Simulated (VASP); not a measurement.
Write the native input for VASP 6.6.1 that does the following.

| Quantity | Value |
| --- | --- |
| Task | single point |
| Functional | PBE |
| Potentials or basis | VASP PAW PBE potentials, release 64 (Co, Si) |
| Cutoff | 520 eV |
| k mesh | 14 × 14 × 14 |
| Occupations | gaussian, width 0.15 eV |
| Spin | no spin polarisation |
| Dipole correction | no |
| Further INCAR settings | ALGO = Normal; EDIFF = 1e-06; NBANDS = 16 |

The structure of CoSi2 lies in POSCAR:

```
CoSi2
1.0
    0.0000000000      2.7498291905      2.7498291905
    2.7498291905      0.0000000000      2.7498291905
    2.7498291905      2.7498291905      0.0000000000
Co Si
1 2
Direct
    0.0000000000      0.0000000000      0.0000000000
    0.2500000000      0.2500000000      0.2500000000
    0.7500000000      0.7500000000      0.7500000000
```

One way to write it, as run:

INCAR

```
SYSTEM = CoSi2
PREC     = Accurate       ! precision mode
ENCUT    = 520            ! plane-wave cutoff, eV
EDIFF    = 1E-6           ! SCF threshold, eV
ISMEAR   = 0              ! smearing method
SIGMA    = 0.15           ! smearing width, eV
LREAL    = .False.        ! projectors in reciprocal space
LASPH    = .True.         ! aspherical terms in the spheres
NELM     = 100            ! most SCF steps
ALGO     = Normal         ! electronic algorithm
ISIF     = 2              ! what is computed and relaxed
LWAVE    = .False.        ! write WAVECAR
LCHARG   = .True.         ! write CHGCAR
GGA      = PE             ! functional
LELF     = .True.         ! ELF
LVHAR    = .True.       
NBANDS   = 16             ! bands
```

KPOINTS

```
Automatic mesh
0
Gamma
  14 14 14
  0 0 0
```

Potentials or basis: VASP PAW PBE potentials, release 64 (Co, Si).

Launch:

```bash
$ cat potpaw_PBE.64/Co/POTCAR potpaw_PBE.64/Si/POTCAR > POTCAR
$ mpirun -np 1 vasp_std > vasp.out
```

Results of the run:

- Pressure: -11.7 GPa
- Band gap on the k mesh: zero (an odd number of electrons rules out a gap without spin polarisation)

Caveat: the cell stands under tension; the run has no spin polarisation.

Wall time 31 s on 1 thread of Intel(R) Xeon(R) 6975P-C (Granite Rapids), on a shared host, peak memory 0.21 GiB.
